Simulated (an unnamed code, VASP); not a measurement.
**Lu: VASP beside the unnamed code**

```xyz
2
Lattice="-2.9120 2.9120 1.5808 2.9120 -2.9120 1.5808 2.9120 2.9120 -1.5808" Properties=species:S:1:pos:R:3 pbc="T T T"
Lu    0.0000   -1.4560   -0.3952
Lu    0.0000    1.4560    0.3952
```

Change from the starting cell: volume scaled by 0.88, LAPW.

Alike in both runs: task single point; functional PBE; k mesh 15 × 15 × 15; occupations fermi-dirac, width 0.05 eV; no spin polarisation.

|  | VASP | unnamed code |
| --- | --- | --- |
| version | VASP 6.6.1 | unnamed code |
| potentials or method | VASP PAW PBE potentials, release 64 (Lu), cutoff 520 eV | all-electron LAPW, scalar-relativistic |

The unnamed code gave:

| Item | Value |
| --- | --- |
| pressure (GPa) | 5.6 |

**Question.** What did VASP give for the same quantities?

**Answer.** Pressure (GPa): 5.8.

The unnamed code ran all-electron here, and VASP with PAW potentials.

Neither program's run includes spin-orbit coupling.

How long it took:

- unnamed code: 80 s of wall time on 1 thread of an Intel Xeon 6975P-C (Granite Rapids), started by `dft run input.yaml --threads 1 --pin off --max-ram 2048MiB --backend cpu --events-out ev --progress --plain --runs-dir out`.

Each run was timed once on a host shared with other jobs, which can slow it. A time includes anything else that the run computed. The unnamed code was a development build. These times show the scale of the cost.
